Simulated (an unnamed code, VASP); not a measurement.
## Ni in VASP and in the unnamed code

```xyz
1
Lattice="0.0000 1.7619 1.7619 1.7619 0.0000 1.7619 1.7619 1.7619 0.0000" Properties=species:S:1:pos:R:3 pbc="T T T"
Ni    0.0000    0.0000    0.0000
```

Alike in both runs: task relaxation of cell and atoms; functional LDA; k mesh 15 × 15 × 15; occupations fermi-dirac, width 0.05 eV; collinear spin.

|  | VASP | unnamed code |
| --- | --- | --- |
| version | VASP 6.6.1 | unnamed code |
| potentials or method | VASP PAW LDA potentials, release 64 (Ni), cutoff 600 eV | plane waves, PAW |
| valence electrons in the cell | 10 | 18 |

VASP gave:

| Item | Value |
| --- | --- |
| net moment per atom (μB) | 0.60 |
| size of the moment on the site where the two differ most (μB) | 0.60 |
| relaxed volume (Å³/atom) | 10.03 |
| relaxed length of the cell vector where the two differ most in proportion (Å) | 2.421 |

Problem. What did the unnamed code give for the same quantities?

Solution. net moment per atom (μB): 0.62; size of the moment on the site where the two differ most (μB): 0.65; relaxed volume (Å³/atom): 10.04; relaxed length of the cell vector where the two differ most in proportion (Å): 2.422.

LDA's correlation is that of Perdew and Zunger in VASP and of Perdew and Wang (1992) in the unnamed code. Site moments also hang on the region over which each program counts them. VASP's potentials hold 10 valence electrons a cell and the unnamed code's 18, so a difference there can come from the potentials and not from the codes.
